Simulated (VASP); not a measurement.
Input of a VASP 6.6.1 run:

INCAR

```
ALGO = Normal
EDIFF = 1E-8
ENCUT = 430
GGA = CA
GGA_COMPAT = F
ISIF = 2
ISMEAR = -1
LASPH = T
LCHARG = F
LEFG = T
LREAL = F
LWAVE = F
NBANDS = 41
NELM = 120
PREC = Accurate
SIGMA = 0.05
```

Contents of KPOINTS:

```
k-points
0
Gamma
  9 9 6
```

Contents of POSCAR:

```
BiPt
1.0
    4.3293358197      0.0000000000      0.0000000000
   -2.1646679099      3.7493148014      0.0000000000
    0.0000000000      0.0000000000      5.5082393366
Bi Pt
2 2
Direct
    0.3333333333      0.6666666667      0.2500000000
    0.6666666667      0.3333333333      0.7500000000
    0.0000000000      0.0000000000      0.0000000000
    0.0000000000      0.0000000000      0.5000000000
```

Potentials or basis: VASP PAW LDA potentials, release 64 (Bi_d, Pt_sv_GW).

Command:

```console
$ cat potpaw_LDA.64/Bi_d/POTCAR potpaw_LDA.64/Pt_sv_GW/POTCAR > POTCAR
$ mpirun -np 1 vasp_std > vasp.out
```

(1) Estimate the band gap on the k mesh.

(2) Estimate the pressure.

Answers

(1) zero (bands 33 and 34 overlap by 3.95 eV).

(2) -2.5 GPa.

Caveat: without QUAD_EFG the Cq values of the log hold for a quadrupole moment of 1 mb, not for the nuclei; spin-orbit coupling is left out, which moves the levels of the heavy elements.

The VASP run behind this (4 atoms in its input) took 68 s of wall time on one MPI rank of Intel Xeon 6975P-C (Granite Rapids). The host was shared with other jobs, which can slow a run.
